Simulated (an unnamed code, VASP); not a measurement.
**VF3: VASP beside the unnamed code**

```
V F
1.0
     2.58400    1.49187    4.47933
    -2.58400    1.49187    4.47933
     0.00000   -2.98375    4.47933
V F
2 6
Cartesian
  0.0000 0.0000 6.7190
  0.0000 0.0000 0.0000
  -0.5163 -1.4919 5.5992
  1.5501 0.2988 5.5992
  -1.0339 1.1931 5.5992
  0.5163 1.4919 7.8388
  -1.5501 -0.2988 7.8388
  1.0339 -1.1931 7.8388
```

Alike in both runs: task single point; functional LDA; k mesh 5 × 5 × 5; occupations gaussian, width 0.05 eV; collinear spin; Hubbard terms V d U = 5.0 eV.

|  | VASP | unnamed code |
| --- | --- | --- |
| version | VASP 6.6.1 | unnamed code |
| potentials or method | VASP PAW LDA potentials, release 64 (V_sv, F) | scalar-relativistic, plane waves, PAW |
| plane-wave cutoff (eV) | 520 | 420 |
| valence electrons in the cell | 68 | 68 |

|  | VASP | unnamed code | unnamed code less VASP |
| --- | --- | --- | --- |
| gap on the k mesh at the Fermi level (eV) | 3.12 | 3.19 | +0.068 |
| least direct gap on the mesh (eV) | 3.36 | 3.40 | +0.039 |
| pressure (GPa) | 0.7 | -2.4 | -3.13 |
| traceless stress, the component that is largest in VASP (GPa) | 0.03 | 0.07 | +0.041 |
| rms of the force components (eV/Å) | 0.047 | 0.015 | -0.0323 |
| net moment per atom (μB) | 0.00 | 0.00 | 0.000 |
| size of the moment on the site where the two differ most (μB) | 1.88 | 1.52 | -0.355 |

LDA's correlation is that of Perdew and Zunger in VASP and of Perdew and Wang (1992) in the unnamed code. Site moments also hang on the region over which each program counts them. The programs project onto different local orbitals, so the same U acts differently, and such runs can settle in different states. Atom by atom the forces differ by 0.061 eV/Å (rms over components).

Time and hardware:

|  | VASP | unnamed code |
| --- | --- | --- |
| wall time | not given | 5.4 s |
| run on | 1 core | 4 threads |
| processor | Intel Xeon Platinum 8488C (Sapphire Rapids) | Arm Neoverse V2 |
| launch command | `mpirun -np 1 vasp_std > vasp.out` | `dft run input.yaml --threads 4 --pin off --max-ram 6144MiB --backend cpu --events-out ev --progress --plain --runs-dir out` |

Each run was timed once on a host shared with other jobs, which can slow it. A time includes anything else that the run computed. The unnamed code was a development build.
